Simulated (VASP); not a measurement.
# MnHg (Pm-3m) in VASP: further runs

MnHg is run at these levels: PBEsol; tasks: single point.

Everything below comes from runs of VASP 6.6.1. Logs are shortened: lines on timing, memory, paths and dates and some standing lists are left out, and cuts for length are marked.

### 1 The cell of the first run

Symmetry: Pm-3m, No. 221, cubic system. The conventional cell has a = 3.326 Å, b = 3.326 Å, c = 3.326 Å, α = 90.00°, β = 90.00°, γ = 90.00°. Mn (site symmetry m-3m) has 8 Hg at 2.88 Å and 6 Mn at 3.33 Å within 3.8 Å. Within 3.8 Å of Hg (site symmetry m-3m) lie 8 Mn at 2.88 Å and 6 Hg at 3.33 Å.

### 2 Single point, PBEsol, collinear spin, ferromagnetic start

INCAR reads:

```
SYSTEM = MnHg
PREC = Accurate
ENCUT = 500
EDIFF = 1E-6
ISMEAR = -1
SIGMA = 0.05
LREAL = .FALSE.
LASPH = .TRUE.
NELM = 200
ALGO = Normal
ISIF = 2
LWAVE = .FALSE.
LCHARG = .FALSE.
ISPIN = 2
MAGMOM = 2.8 0
LORBIT = 11
LMAXMIX = 4
GGA = PS
NBANDS = 24
GGA_COMPAT = .FALSE.
```

KPOINTS reads:

```
Automatic mesh
0
G
  9 9 9
  0 0 0
```

POSCAR reads:

```
MnHg
1.0
    3.3260133699      0.0000000000      0.0000000000
    0.0000000000      3.3260133699      0.0000000000
    0.0000000000      0.0000000000      3.3260133699
Mn Hg
1 1
Direct
    0.5000000000      0.5000000000      0.5000000000
    0.0000000000      0.0000000000      0.0000000000
```

Potentials or basis: VASP PAW PBE potentials, release 64 (Mn_pv, Hg).

The run is started by

```sh
$ cat potpaw_PBE.64/Mn_pv/POTCAR potpaw_PBE.64/Hg/POTCAR > POTCAR
$ mpirun -np 1 vasp_std > vasp.out
```

OUTCAR:

```text
SYSTEM = MnHg
   PREC = Accurate
   ENCUT = 500
   EDIFF = 1E-6
   ISMEAR = -1
   LREAL = .FALSE.
   LASPH = .TRUE.
   NELM = 200
   ISIF = 2
   ISPIN = 2
   LORBIT = 11
   GGA = PS

 ion  position               nearest neighbor table
   1  0.500  0.500  0.500-   2 2.88   2 2.88   2 2.88   2 2.88   2 2.88   2 2.88   2 2.88   2 2.88

   2  0.000  0.000  0.000-   1 2.88   1 2.88   1 2.88   1 2.88   1 2.88   1 2.88   1 2.88   1 2.88

  LATTYP: Found a simple cubic cell.
 ALAT       =     3.3260133699

  Lattice vectors:

 A1 = (   3.3260133699,   0.0000000000,   0.0000000000)
 A2 = (   0.0000000000,   3.3260133699,   0.0000000000)
 A3 = (   0.0000000000,   0.0000000000,   3.3260133699)

Analysis of symmetry for initial positions (statically):
=====================================================================
 Subroutine PRICEL returns:
 Original cell was already a primitive cell.

 Routine SETGRP: Setting up the symmetry group for a
 simple cubic supercell.

 Subroutine GETGRP returns: Found 48 space group operations
 (whereof 48 operations were pure point group operations)
 out of a pool of 48 trial point group operations.

The static configuration has the point symmetry O_h .

Analysis of symmetry for dynamics (positions and initial velocities):
=====================================================================
 Subroutine PRICEL returns:
 Original cell was already a primitive cell.

 Routine SETGRP: Setting up the symmetry group for a
 simple cubic supercell.

 Subroutine GETGRP returns: Found 48 space group operations
 (whereof 48 operations were pure point group operations)
 out of a pool of 48 trial point group operations.

The dynamic configuration has the point symmetry O_h .

Analysis of structural, dynamic, and magnetic symmetry:
=====================================================================
 Subroutine PRICEL returns:
 Original cell was already a primitive cell.

 Routine SETGRP: Setting up the symmetry group for a
 simple cubic supercell.

 Subroutine GETGRP returns: Found 48 space group operations
 (whereof 48 operations were pure point group operations)
 out of a pool of 48 trial point group operations.

The overall configuration has the point symmetry O_h .

 Subroutine INISYM returns: Found 48 space group operations
 (whereof 48 operations are pure point group operations),
 and found     1 'primitive' translations

----------------------------------------------------------------------------------------

                                     Primitive cell

  volume of cell :      36.7936

  direct lattice vectors                    reciprocal lattice vectors
     3.326013370  0.000000000  0.000000000     0.300660247  0.000000000  0.000000000
     0.000000000  3.326013370  0.000000000     0.000000000  0.300660247  0.000000000
     0.000000000  0.000000000  3.326013370     0.000000000  0.000000000  0.300660247

  length of vectors
     3.326013370  3.326013370  3.326013370     0.300660247  0.300660247  0.300660247

  position of ions in fractional coordinates (direct lattice)
     0.500000000  0.500000000  0.500000000
     0.000000000  0.000000000  0.000000000

  ion indices of the primitive-cell ions
   primitive index   ion index
                 1           1
                 2           2

----------------------------------------------------------------------------------------

 KPOINTS: Automatic mesh

Automatic generation of k-mesh.
 Grid dimensions read from file:
 generate k-points for:    9    9    9

 Generating k-lattice:

  Cartesian coordinates                     Fractional coordinates (reciprocal lattice)
     0.033406694  0.000000000  0.000000000     0.111111111  0.000000000  0.000000000
     0.000000000  0.033406694  0.000000000     0.000000000  0.111111111  0.000000000
     0.000000000  0.000000000  0.033406694     0.000000000  0.000000000  0.111111111

  Length of vectors
     0.033406694  0.033406694  0.033406694

  Shift w.r.t. Gamma in fractional coordinates (k-lattice)
     0.000000000  0.000000000  0.000000000

 Subroutine IBZKPT returns following result:
 ===========================================

 Found     35 irreducible k-points:

 Following reciprocal coordinates:
            Coordinates               Weight
  0.000000  0.000000  0.000000      1.000000
  0.111111  0.000000  0.000000      6.000000
  0.222222  0.000000  0.000000      6.000000
  0.333333  0.000000  0.000000      6.000000
  0.444444  0.000000  0.000000      6.000000
  0.111111  0.111111  0.000000     12.000000
[... 16 lines left out ...]
  0.333333  0.333333  0.111111     24.000000
  0.444444  0.333333  0.111111     48.000000
 [... further k-points ...]
   k-points           NKPTS =     35   k-points in BZ     NKDIM =     35   number of bands    NBANDS=     24
   number of dos      NEDOS =    301   number of ions     NIONS =      2
   total plane-waves  NPLWV =  13824
   dimension x,y,z NGX =    24 NGY =   24 NGZ =   24
   dimension x,y,z NGXF=    48 NGYF=   48 NGZF=   48
   ions per type =               1   1
   NGX,Y,Z   is equivalent  to a cutoff of  12.00, 12.00, 12.00 a.u.
   NGXF,Y,Z  is equivalent  to a cutoff of  23.99, 23.99, 23.99 a.u.
 SYSTEM =  MnHg
   PREC   = accura    normal or accurate (medium, high low for compatibility)
   ISTART =      0    job   : 0-new  1-cont  2-samecut
   ICHARG =      2    charge: 1-file 2-atom 10-const
   ISPIN  =      2    spin polarized calculation?
   LNONCOLLINEAR =      F non collinear calculations
   LSORBIT =      F    spin-orbit coupling
   LASPH  =      T    aspherical Exc in radial PAW
   ENCUT  =  500.0 eV  36.75 Ry    6.06 a.u.   6.06  6.06  6.06*2*pi/ulx,y,z
   NELM   =    200;   NELMIN=  2; NELMDL= -5     # of ELM steps
   EDIFF  = 0.1E-05   stopping-criterion for ELM
   LREAL  =      F    real-space projection
   EDIFFG = 0.1E-04   stopping-criterion for IOM
   NSW    =      0    number of steps for IOM
   IBRION =     -1    ionic relax: 0-MD 1-quasi-New 2-CG
   NFREE  =      0    steps in history (QN), initial steepest desc. (CG)
   ISIF   =      2    stress and relaxation
   ISYM   =      2    0-nonsym 1-usesym 2-fastsym
   POTIM  = 0.5000    time-step for ionic-motion
   TEBEG  =    0.0;   TEEND  =   0.0 temperature during run
   PSTRESS=    0.0 pullay stress
   NELECT =      25.0000    total number of electrons
   NUPDOWN=      -1.0000    fix difference up-down
   EMIN   =  10.00;   EMAX   =-10.00  energy-range for DOS
   EFERMI =   0.00;   METHOD = LEGACY
   ISMEAR =    -1;   SIGMA  =   0.05  broadening in eV -4-tet -1-fermi 0-gaus
   EFERMI_NEDOS =   21; number of points for ismear=-14 and -15
   IALGO  =     38    algorithm
   IMIX   =      4    mixing-type and parameters
     AMIX     =   0.40;   BMIX     =  1.00
     AMIX_MAG =   1.60;   BMIX_MAG =  1.00
  volume/ion in A,a.u.               =      18.40       124.15
  Fermi-wavevector in a.u.,A,eV,Ry     =   1.439232  2.719754 28.182960  2.071389
  Thomas-Fermi vector in A             =   2.558111
   LORBIT       =     11    0 simple, 1 ext, 2 COOP (PROOUT), +10 PAW based schemes
   GGA     = PS    functional components
   LHFCALC =     F    Hartree Fock is set to
   AEXX    =    0.0000 exact exchange contribution
   IVDW    =     0    specifies the selected vdW correction
   LEPSILON=     F    determine dielectric tensor
   LRPA    =     F    only Hartree local field effects (RPA)
 spin polarized calculation
  energy-cutoff  :      500.00
  volume of cell :       36.79
 maximum number of plane-waves:       947
   NGX = 13   NGY = 13   NGZ = 13

 number of electron      24.9999956 magnetization       3.8861974

 Free energy of the ion-electron system (eV)
  ---------------------------------------------------
  ext. energy  EPLUGINS =         0.00000000
  ---------------------------------------------------
  free energy    TOTEN  =        -9.53119723 eV

  energy without entropy =       -9.51405743  energy(sigma->0) =       -9.52262733

 E-fermi :   5.2661     XC(G=0): -11.7850

 val. band max:        5.2645919542   @ k =   0.4444   0.3333   0.2222
 cond. band min:       5.2666596887   @ k =   0.3333   0.2222   0.0000
 fundamental gap:      0.0020677345
 Fermi energy:         5.2660628139

 spin component 1

 k-point     1 :       0.0000    0.0000    0.0000
  band No.  band energies     occupation
      1     -44.7298      1.00000
      2     -44.7298      1.00000
      3     -44.7298      1.00000
      4      -4.3697      1.00000
      5      -2.9288      1.00000
      6      -2.9288      1.00000
[... 16 lines left out ...]
     23      22.2011      0.00000
     24      25.8242      0.00000
[... 598 lines left out ...]
      2     -44.7400      1.00000
      3     -44.7296      1.00000
      4      -2.9237      1.00000
      5      -2.5707      1.00000
      6      -2.2913      1.00000
[... 16 lines left out ...]
     23      22.8221      0.00000
     24      25.0363      0.00000

 [... further k-points ...]

 spin component 2

 k-point     1 :       0.0000    0.0000    0.0000
  band No.  band energies     occupation
      1     -40.7397      1.00000
      2     -40.7397      1.00000
      3     -40.7397      1.00000
      4      -4.1185      1.00000
      5      -2.9017      1.00000
      6      -2.9017      1.00000
[... 16 lines left out ...]
     23      22.3033      0.00000
     24      26.7362      0.00000
[... 598 lines left out ...]
      2     -40.7525      1.00000
      3     -40.7394      1.00000
      4      -2.8076      1.00000
      5      -2.5432      1.00000
      6      -2.2172      1.00000
[... 16 lines left out ...]
     23      23.3774      0.00000
     24      25.6148      0.00000

 [... further k-points ...]

------------------------ aborting loop because EDIFF is reached ----------------------------------------

  FORCE on cell =-STRESS in cart. coord.  units (eV):
  Direction    XX          YY          ZZ          XY          YZ          ZX
  --------------------------------------------------------------------------------------
  -------------------------------------------------------------------------------------
  Total       -1.2534140     -1.2534140     -1.2534140      0.0000000      0.0000000      0.0000000
  in kB      -54.5799513    -54.5799513    -54.5799513      0.0000000      0.0000000      0.0000000
  external PRESSURE =     -54.5799513 kB  Pullay stress =       0.0000000 kB

 VOLUME and BASIS-vectors are now :
 -----------------------------------------------------------------------------
  energy-cutoff  :      500.00
  volume of cell :       36.79
      direct lattice vectors                 reciprocal lattice vectors
     3.326013370  0.000000000  0.000000000     0.300660247  0.000000000  0.000000000
     0.000000000  3.326013370  0.000000000     0.000000000  0.300660247  0.000000000
     0.000000000  0.000000000  3.326013370     0.000000000  0.000000000  0.300660247

 POSITION                                       TOTAL-FORCE (eV/Angst)
 -----------------------------------------------------------------------------------
      1.66301      1.66301      1.66301         0.000000      0.000000      0.000000
      0.00000      0.00000      0.00000         0.000000      0.000000      0.000000
 -----------------------------------------------------------------------------------
    total drift:                                0.000000      0.000000     -0.000000

  FREE ENERGIE OF THE ION-ELECTRON SYSTEM (eV)
  ---------------------------------------------------
  free  energy   TOTEN  =        -9.5311972346 eV

  energy  without entropy=       -9.5140574339  energy(sigma->0) =       -9.52262733

 total charge

# of ion       s       p       d       tot
------------------------------------------
    1        0.251   6.170   4.971  11.392
    2        0.813   0.508   9.248  10.569
--------------------------------------------------
tot          1.064   6.678  14.219  21.961

 magnetization (x)

# of ion       s       p       d       tot
------------------------------------------
    1        0.026   0.013   3.764   3.803
    2       -0.043  -0.058   0.043  -0.059
--------------------------------------------------
tot         -0.018  -0.045   3.807   3.744
```

Run time: 54 s. Hardware: 1 thread of Intel Xeon 8481C, shared host; peak memory 0.18 GiB.

What came out:

- Free energy: -9.5312 eV
- Pressure: -5.5 GPa
- Net moment: 3.89 μB per cell
- Site moments: Mn +3.80; Hg -0.06 μB
- Valence electrons inside the program's atomic spheres: Mn 11.39; Hg 10.57

Levels at points of the mesh, in eV from the Fermi level:
Spin up:
```tsv
k point	band 10	band 11	band 12	band 13	band 14	band 15	band 16	band 17	band 18	band 19
(0.00, 0.00, 0.00)	-2.90	-2.90	-2.06	-2.06	-2.06	4.79	4.79	4.79	8.41	11.05
```
Spin down:
```csv
k point,band 7,band 8,band 9,band 10,band 11,band 12,band 13,band 14,band 15,band 16
"(0.00, 0.00, 0.00)",-7.01,-7.01,-7.01,0.29,0.29,1.47,1.47,1.47,5.19,5.19
```

Caveat: the cell stands under tension; the PAW data sets were made with another functional, which shifts forces and pressure a little; spin-orbit coupling is left out, which moves the levels of the heavy elements.

(Part 1 of 2 ends here.)
